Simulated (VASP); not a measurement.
# CaB2 (P6/mmm) in VASP: further runs

CaB2 is run at these levels: r2SCAN; tasks: single point.

All numbers are computed with VASP 6.6.1; they aren't measurements. Logs are shortened: lines on timing, memory, paths and dates and some standing lists are left out, and cuts for length are marked.

**1. The cell of the first run**

It takes space group P6/mmm (No. 191, hexagonal). The conventional cell has a = 3.222 Å, b = 3.222 Å, c = 4.067 Å, α = 90.00°, β = 90.00°, γ = 120.00°. Within 3.6 Å of Ca (site symmetry 6/mmm) lie 12 B at 2.76 Å and 6 Ca at 3.22 Å. B (site symmetry -6m2) has 3 B at 1.86 Å within 2.5 Å.

**2. Single point, r2SCAN**

POSCAR

```
CaB2
1.0
    3.2218000781      0.0000000000      0.0000000000
   -1.6109000391      2.7901607136      0.0000000000
    0.0000000000      0.0000000000      4.0667671779
Ca B
1 2
Direct
    0.0000000000      0.0000000000      0.0000000000
    0.3333333333      0.6666666667      0.5000000000
    0.6666666667      0.3333333333      0.5000000000
```

INCAR.step1

```
SYSTEM = CaB2
PREC = Accurate
ENCUT = 520
ISMEAR = 0
SIGMA = 0.1
LREAL = .False.
LASPH = .True.
NELM = 80
NBANDS = 15
GGA = PE
ALGO = Normal
EDIFF = 1E-4
LWAVE = .True.
LCHARG = .False.
```

INCAR.step2

```
SYSTEM = CaB2
PREC = Accurate
ENCUT = 520
EDIFF = 1E-6
ISMEAR = 0
SIGMA = 0.1
LREAL = .False.
LASPH = .True.
NELM = 80
ALGO = Normal
ISIF = 2
LWAVE = .False.
LCHARG = .False.
METAGGA = R2SCAN
LMIXTAU = .True.
NBANDS = 15
ISTART = 1
```

KPOINTS

```
Automatic mesh
0
Gamma
  6 6 6
  0 0 0
```

Potentials or basis: VASP PAW PBE potentials, release 64 (Ca_sv, B).

The run is started by

```console
$ cat potpaw_PBE.64/Ca_sv/POTCAR potpaw_PBE.64/B/POTCAR > POTCAR
$ cp INCAR.step1 INCAR
$ mpirun -np 1 vasp_std > vasp.out
$ cp INCAR.step2 INCAR
$ mpirun -np 1 vasp_std > vasp.out
```

OUTCAR:

```text
SYSTEM = CaB2
   PREC = Accurate
   ENCUT = 520
   EDIFF = 1E-6
   ISMEAR = 0
   LREAL = .False.
   LASPH = .True.
   NELM = 80
   ISIF = 2
   METAGGA = R2SCAN
   ISTART = 1

 ion  position               nearest neighbor table
   1  0.000  0.000  0.000-
   2  0.333  0.667  0.500-   3 1.86   3 1.86   3 1.86
   3  0.667  0.333  0.500-   2 1.86   2 1.86   2 1.86

  LATTYP: Found a hexagonal cell.
 ALAT       =     3.2218000781
 C/A-ratio  =     1.2622655284

  Lattice vectors:

 A1 = (   3.2218000781,   0.0000000000,   0.0000000000)
 A2 = (  -1.6109000391,   2.7901607136,   0.0000000000)
 A3 = (   0.0000000000,   0.0000000000,   4.0667671779)

Analysis of symmetry for initial positions (statically):
=====================================================================
 Subroutine PRICEL returns:
 Original cell was already a primitive cell.

 Routine SETGRP: Setting up the symmetry group for a
 hexagonal supercell.

 Subroutine GETGRP returns: Found 24 space group operations
 (whereof 24 operations were pure point group operations)
 out of a pool of 24 trial point group operations.

The static configuration has the point symmetry D_6h.

Analysis of symmetry for dynamics (positions and initial velocities):
=====================================================================
 Subroutine PRICEL returns:
 Original cell was already a primitive cell.

 Routine SETGRP: Setting up the symmetry group for a
 hexagonal supercell.

 Subroutine GETGRP returns: Found 24 space group operations
 (whereof 24 operations were pure point group operations)
 out of a pool of 24 trial point group operations.

The dynamic configuration has the point symmetry D_6h.

 Subroutine INISYM returns: Found 24 space group operations
 (whereof 24 operations are pure point group operations),
 and found     1 'primitive' translations

----------------------------------------------------------------------------------------

                                     Primitive cell

  volume of cell :      36.5576

  direct lattice vectors                    reciprocal lattice vectors
     3.221800078  0.000000000  0.000000000     0.310385491  0.179201147  0.000000000
    -1.610900039  2.790160714  0.000000000     0.000000000  0.358402294  0.000000000
     0.000000000  0.000000000  4.066767178     0.000000000  0.000000000  0.245895562

  length of vectors
     3.221800078  3.221800078  4.066767178     0.358402294  0.358402294  0.245895562

  position of ions in fractional coordinates (direct lattice)
     0.000000000  0.000000000  0.000000000
     0.333333333  0.666666667  0.500000000
     0.666666667  0.333333333  0.500000000

  ion indices of the primitive-cell ions
   primitive index   ion index
                 1           1
                 2           2
                 3           3

----------------------------------------------------------------------------------------

 KPOINTS: Automatic mesh

Automatic generation of k-mesh.
 Grid dimensions read from file:
 generate k-points for:    6    6    6

 Generating k-lattice:

  Cartesian coordinates                     Fractional coordinates (reciprocal lattice)
     0.051730915  0.029866858  0.000000000     0.166666667  0.000000000  0.000000000
     0.000000000  0.059733716  0.000000000     0.000000000  0.166666667  0.000000000
     0.000000000  0.000000000  0.040982594     0.000000000  0.000000000  0.166666667

  Length of vectors
     0.059733716  0.059733716  0.040982594

  Shift w.r.t. Gamma in fractional coordinates (k-lattice)
     0.000000000  0.000000000  0.000000000

 Subroutine IBZKPT returns following result:
 ===========================================

 Found     28 irreducible k-points:

 Following reciprocal coordinates:
            Coordinates               Weight
  0.000000  0.000000  0.000000      1.000000
  0.166667 -0.000000  0.000000      6.000000
  0.333333  0.000000  0.000000      6.000000
  0.500000  0.000000  0.000000      3.000000
  0.166667  0.166667  0.000000      6.000000
  0.333333  0.166667  0.000000     12.000000
[... 16 lines left out ...]
  0.166667 -0.000000  0.500000      6.000000
  0.333333  0.000000  0.500000      6.000000
 [... further k-points ...]
   k-points           NKPTS =     28   k-points in BZ     NKDIM =     28   number of bands    NBANDS=     15
   number of dos      NEDOS =    301   number of ions     NIONS =      3
   total plane-waves  NPLWV =  17280
   dimension x,y,z NGX =    24 NGY =   24 NGZ =   30
   dimension x,y,z NGXF=    48 NGYF=   48 NGZF=   60
   ions per type =               1   2
   NGX,Y,Z   is equivalent  to a cutoff of  12.38, 12.38, 12.26 a.u.
   NGXF,Y,Z  is equivalent  to a cutoff of  24.77, 24.77, 24.53 a.u.
 SYSTEM =  CaB2
   PREC   = accura    normal or accurate (medium, high low for compatibility)
   ISTART =      1    job   : 0-new  1-cont  2-samecut
   ICHARG =      0    charge: 1-file 2-atom 10-const
   ISPIN  =      1    spin polarized calculation?
   LNONCOLLINEAR =      F non collinear calculations
   LSORBIT =      F    spin-orbit coupling
   LASPH  =      T    aspherical Exc in radial PAW
   ENCUT  =  520.0 eV  38.22 Ry    6.18 a.u.   5.99  5.99  7.56*2*pi/ulx,y,z
   NELM   =     80;   NELMIN=  2; NELMDL=  0     # of ELM steps
   EDIFF  = 0.1E-05   stopping-criterion for ELM
   LREAL  =      F    real-space projection
   EDIFFG = 0.1E-04   stopping-criterion for IOM
   NSW    =      0    number of steps for IOM
   IBRION =     -1    ionic relax: 0-MD 1-quasi-New 2-CG
   NFREE  =      0    steps in history (QN), initial steepest desc. (CG)
   ISIF   =      2    stress and relaxation
   ISYM   =      2    0-nonsym 1-usesym 2-fastsym
   POTIM  = 0.5000    time-step for ionic-motion
   TEBEG  =    0.0;   TEEND  =   0.0 temperature during run
   PSTRESS=    0.0 pullay stress
   NELECT =      16.0000    total number of electrons
   NUPDOWN=      -1.0000    fix difference up-down
   EMIN   =  10.00;   EMAX   =-10.00  energy-range for DOS
   EFERMI =   0.00;   METHOD = LEGACY
   ISMEAR =     0;   SIGMA  =   0.10  broadening in eV -4-tet -1-fermi 0-gaus
   EFERMI_NEDOS =   21; number of points for ismear=-14 and -15
   IALGO  =     38    algorithm
   IMIX   =      4    mixing-type and parameters
     AMIX     =   0.40;   BMIX     =  1.00
     AMIX_MAG =   1.60;   BMIX_MAG =  1.00
  volume/ion in A,a.u.               =      12.19        82.23
  Fermi-wavevector in a.u.,A,eV,Ry     =   1.242956  2.348846 21.020183  1.544940
  Thomas-Fermi vector in A             =   2.377288
   LORBIT       =      0    0 simple, 1 ext, 2 COOP (PROOUT), +10 PAW based schemes
   METAGGA = R2SCAN    functional components
   LHFCALC =     F    Hartree Fock is set to
   AEXX    =    0.0000 exact exchange contribution
   IVDW    =     0    specifies the selected vdW correction
   LEPSILON=     F    determine dielectric tensor
   LRPA    =     F    only Hartree local field effects (RPA)
 non-spin polarized calculation
 Gauss-broadening in eV      SIGMA  =   0.10
  energy-cutoff  :      520.00
  volume of cell :       36.56
 maximum number of plane-waves:      1008
 NGX is ok and might be reduce to    24
   NGX = 11   NGY = 11   NGZ = 15

 number of electron      16.0000004 magnetization

 Free energy of the ion-electron system (eV)
  ---------------------------------------------------
  ext. energy  EPLUGINS =         0.00000000
  ---------------------------------------------------
  free energy    TOTEN  =       -22.29575593 eV

  energy without entropy =      -22.28714501  energy(sigma->0) =      -22.29145047

 E-fermi :   4.7094     XC(G=0): -11.4278

 val. band max:        4.6480344721   @ k =   0.1667  -0.0000   0.1667
 cond. band min:       4.7134624244   @ k =   0.3333   0.3333   0.0000
 fundamental gap:      0.0654279523
 Fermi energy:         4.7094285431

 k-point     1 :       0.0000    0.0000    0.0000
  band No.  band energies     occupation
      1     -36.8237      2.00000
      2     -16.9245      2.00000
      3     -16.7527      2.00000
      4     -16.7526      2.00000
      5      -6.4146      2.00000
      6       2.7339      2.00000
      7       5.1409      0.00000
      8       5.1409      0.00000
      9       5.4275      0.00000
     10      10.4788      0.00000
     11      10.4788      0.00000
     12      11.3606      0.00000
     13      11.3606      0.00000
     14      11.9624      0.00000
     15      12.1695      0.00000

 k-point     2 :       0.1667   -0.0000    0.0000
  band No.  band energies     occupation
      1     -36.7960      2.00000
      2     -16.9549      2.00000
      3     -16.8828      2.00000
      4     -16.7949      2.00000
      5      -5.9145      2.00000
      6       2.7868      2.00000
      7       3.3540      2.00000
      8       4.6448      1.63950
      9       5.9784      0.00000
     10       9.4084      0.00000
     11      10.5116      0.00000
     12      11.0749      0.00000
     13      11.0817      0.00000
     14      12.1038      0.00000
     15      13.1078      0.00000

 k-point     3 :       0.3333    0.0000    0.0000
  band No.  band energies     occupation
      1     -36.7400      2.00000
      2     -17.3374      2.00000
      3     -16.8781      2.00000
      4     -16.7983      2.00000
      5      -4.5204      2.00000
      6       0.3867      2.00000
      7       3.0044      2.00000
      8       3.8258      2.00000
      9       6.2393      0.00000
     10       9.0742      0.00000
     11       9.7650      0.00000
     12      10.5708      0.00000
     13      11.5782      0.00000
     14      11.8134      0.00000
     15      13.8473      0.00000

 k-point     4 :       0.5000    0.0000    0.0000
  band No.  band energies     occupation
      1     -36.7117      2.00000
      2     -17.5192      2.00000
      3     -16.9191      2.00000
      4     -16.7556      2.00000
      5      -2.6920      2.00000
      6      -2.0223      2.00000
      7       3.2041      2.00000
      8       3.4809      2.00000
      9       5.9184      0.00000
     10       8.0149      0.00000
     11      10.3448      0.00000
     12      11.4480      0.00000
     13      11.8417      0.00000
     14      12.4153      0.00000
     15      13.8002      0.00000
[... 307 lines left out ...]
 k-point    22 :       0.0000    0.0000    0.5000
  band No.  band energies     occupation
      1     -36.8189      2.00000
      2     -17.0803      2.00000
      3     -16.7468      2.00000
      4     -16.7468      2.00000
      5      -5.3859      2.00000
      6      -0.1365      2.00000
      7       5.7316      0.00000
      8       5.7317      0.00000
      9       8.5049      0.00000
     10       9.1058      0.00000
     11       9.1058      0.00000
     12       9.2810      0.00000
     13       9.2810      0.00000
     14      12.6004      0.00000
     15      13.0712      0.00000

 k-point    23 :       0.1667   -0.0000    0.5000
  band No.  band energies     occupation
      1     -36.7915      2.00000
      2     -17.0232      2.00000
      3     -16.9419      2.00000
      4     -16.7878      2.00000
      5      -5.0870      2.00000
      6       0.5090      2.00000
      7       3.6384      2.00000
      8       4.6442      1.64402
      9       7.5884      0.00000
     10       9.0211      0.00000
     11       9.7172      0.00000
     12       9.7498      0.00000
     13      10.7035      0.00000
     14      13.6791      0.00000
     15      13.8660      0.00000

 k-point    24 :       0.3333    0.0000    0.5000
  band No.  band energies     occupation
      1     -36.7359      2.00000
      2     -17.3137      2.00000
      3     -16.9075      2.00000
      4     -16.8686      2.00000
      5      -4.1876      2.00000
      6       0.6199      2.00000
      7       2.1135      2.00000
      8       3.3981      2.00000
      9       5.6239      0.00000
     10      10.0954      0.00000
     11      10.1062      0.00000
     12      11.2954      0.00000
     13      12.1470      0.00000
     14      12.5637      0.00000
     15      13.7254      0.00000

 [... further k-points ...]
[... 5 lines left out ...]
  --------------------------------------------------------------------------------------
  -------------------------------------------------------------------------------------
  Total        0.1000289      0.1000289      0.1943535     -0.0000000      0.0000000      0.0000000
  in kB        4.3838834      4.3838834      8.5177689     -0.0000000      0.0000000      0.0000000
  external PRESSURE =       5.7618453 kB  Pullay stress =       0.0000000 kB

 VOLUME and BASIS-vectors are now :
 -----------------------------------------------------------------------------
  energy-cutoff  :      520.00
  volume of cell :       36.56
      direct lattice vectors                 reciprocal lattice vectors
     3.221800078  0.000000000  0.000000000     0.310385491  0.179201147  0.000000000
    -1.610900039  2.790160714  0.000000000     0.000000000  0.358402294  0.000000000
     0.000000000  0.000000000  4.066767178     0.000000000  0.000000000  0.245895562

 POSITION                                       TOTAL-FORCE (eV/Angst)
 -----------------------------------------------------------------------------------
      0.00000      0.00000      0.00000         0.000000      0.000000      0.000000
     -0.00000      1.86011      2.03338        -0.000000      0.000000      0.000000
      1.61090      0.93005      2.03338         0.000000      0.000000     -0.000000
 -----------------------------------------------------------------------------------
    total drift:                               -0.000000      0.000000      0.000000

  FREE ENERGIE OF THE ION-ELECTRON SYSTEM (eV)
  ---------------------------------------------------
  free  energy   TOTEN  =       -22.2957559320 eV

  energy  without entropy=      -22.2871450077  energy(sigma->0) =      -22.29145047
```

Run time: 38 s. Hardware: 1 thread of Intel Xeon Platinum 8259CL at 2.50GHz (Skylake/Cascade Lake), shared host; peak memory 0.16 GiB.

What came out:

```
Free energy            : -22.2958 eV
Pressure               : 0.6 GPa
Band gap on the k mesh : zero (bands 8 and 9 overlap by 1.77 eV)
```

Caveat: the k points lie up to 0.38 Å⁻¹ apart, too coarse for converged energies and pressures of a metal; the PAW data sets were made with another functional, which shifts forces and pressure a little.

**3. Single point, r2SCAN**

POSCAR

```
CaB2
1.0
    3.2180624557      0.0000000000      0.0000000000
   -1.6090312279      2.7869238375      0.0000000000
    0.0000000000      0.0000000000      4.0749247782
Ca B
1 2
Direct
    0.0000000000      0.0000000000      0.0000000000
    0.3333333333      0.6666666667      0.5000000000
    0.6666666667      0.3333333333      0.5000000000
```

INCAR.step1

```
SYSTEM = CaB2
PREC = Accurate ; ENCUT = 520
ISMEAR = 0 ; SIGMA = 0.1
LREAL = .False. ; LASPH = .True.
NELM = 100 ; NBANDS = 15
GGA = PE ; ALGO = Normal
EDIFF = 1E-4 ; LWAVE = .True.
LCHARG = .False.
```

INCAR.step2

```
SYSTEM = CaB2
PREC = Accurate ; ENCUT = 520
EDIFF = 1E-6 ; ISMEAR = 0
SIGMA = 0.1 ; LREAL = .False.
LASPH = .True. ; NELM = 100
ALGO = Normal ; ISIF = 2
LWAVE = .False. ; LCHARG = .False.
METAGGA = R2SCAN ; LMIXTAU = .True.
NBANDS = 15 ; ISTART = 1
```

KPOINTS

```
regular mesh
0
Gamma
  15 15 10
  0 0 0
```

Potentials or basis: VASP PAW PBE potentials, release 64 (Ca_sv, B).

The run is started by

```console
$ cat potpaw_PBE.64/Ca_sv/POTCAR potpaw_PBE.64/B/POTCAR > POTCAR
$ cp INCAR.step1 INCAR
$ mpirun -np 1 vasp_std > vasp.out
$ cp INCAR.step2 INCAR
$ mpirun -np 1 vasp_std > vasp.out
```

OUTCAR:

```text
SYSTEM = CaB2
   PREC = Accurate
   ENCUT = 520
   EDIFF = 1E-6
   ISMEAR = 0
   LREAL = .False.
   LASPH = .True.
   NELM = 100
   ISIF = 2
   METAGGA = R2SCAN
   ISTART = 1

 ion  position               nearest neighbor table
   1  0.000  0.000  0.000-
   2  0.333  0.667  0.500-   3 1.86   3 1.86   3 1.86
   3  0.667  0.333  0.500-   2 1.86   2 1.86   2 1.86

  LATTYP: Found a hexagonal cell.
 ALAT       =     3.2180624557
 C/A-ratio  =     1.2662665297
[... 616 lines left out ...]
     10       7.6199      0.00000
     11       9.8716      0.00000
     12      11.8678      0.00000
     13      12.6636      0.00000
     14      14.4782      0.00000
     15      14.9879      0.00000

 [... further k-points ...]
[... 5 lines left out ...]
  --------------------------------------------------------------------------------------
  -------------------------------------------------------------------------------------
  Total        0.1024731      0.1024731      0.1857454     -0.0000000     -0.0000000     -0.0000000
  in kB        4.4924303      4.4924303      8.1430930     -0.0000000     -0.0000000     -0.0000000
  external PRESSURE =       5.7093179 kB  Pullay stress =       0.0000000 kB

 VOLUME and BASIS-vectors are now :
 -----------------------------------------------------------------------------
  energy-cutoff  :      520.00
  volume of cell :       36.55
      direct lattice vectors                 reciprocal lattice vectors
     3.218062456  0.000000000  0.000000000     0.310745989  0.179409280  0.000000000
    -1.609031228  2.786923837  0.000000000     0.000000000  0.358818561  0.000000000
     0.000000000  0.000000000  4.074924778     0.000000000  0.000000000  0.245403303

 POSITION                                       TOTAL-FORCE (eV/Angst)
 -----------------------------------------------------------------------------------
      0.00000      0.00000      0.00000        -0.000000      0.000000      0.000000
     -0.00000      1.85795      2.03746         0.000000     -0.000000      0.000000
      1.60903      0.92897      2.03746        -0.000000      0.000000      0.000000
 -----------------------------------------------------------------------------------
    total drift:                               -0.000000      0.000000     -0.000000

  FREE ENERGIE OF THE ION-ELECTRON SYSTEM (eV)
  ---------------------------------------------------
  free  energy   TOTEN  =       -22.3075979414 eV

  energy  without entropy=      -22.3027234621  energy(sigma->0) =      -22.30516070
```

OSZICAR.step1:

```text
N       E                     dE             d eps       ncg     rms          rms(c)
DAV:   1     0.940632957301E+02    0.94063E+02   -0.76990E+03  4860   0.103E+03
DAV:   2    -0.136130075550E+02   -0.10768E+03   -0.10164E+03  5854   0.262E+02
DAV:   3    -0.166459268283E+02   -0.30329E+01   -0.30034E+01  6948   0.417E+01
DAV:   4    -0.167667110595E+02   -0.12078E+00   -0.12074E+00  6313   0.711E+00
DAV:   5    -0.167680070083E+02   -0.12959E-02   -0.12959E-02  6947   0.731E-01    0.560E+00
DAV:   6    -0.158131557940E+02    0.95485E+00   -0.92724E-01  6050   0.620E+00    0.251E+00
DAV:   7    -0.157504233362E+02    0.62732E-01   -0.28456E-01  7270   0.310E+00    0.880E-01
DAV:   8    -0.157510957359E+02   -0.67240E-03   -0.63797E-02  6241   0.227E+00    0.349E-01
DAV:   9    -0.157462448781E+02    0.48509E-02   -0.17739E-02  6208   0.108E+00    0.128E-01
DAV:  10    -0.157458311327E+02    0.41375E-03   -0.17765E-03  5759   0.309E-01    0.654E-02
DAV:  11    -0.157458312304E+02   -0.97691E-07   -0.48544E-05  3575   0.481E-02
   1 F= -.15745831E+02 E0= -.15743656E+02  d E =-.435083E-02
```

Wall time 2.8 min (1 thread of Intel Xeon Platinum 8259CL at 2.50GHz (Skylake/Cascade Lake), shared host); peak memory 0.22 GiB.

Results:

```yaml
Free_energy: -22.3076 eV
Pressure: 0.6 GPa
Band_gap_on_the_k_mesh: zero (bands 8 and 9 overlap by 1.71 eV)
```

Caveat: the PAW data sets were made with another functional, which shifts forces and pressure a little.

The gap in the log of VASP goes by the Fermi energy; the results here count the filled bands.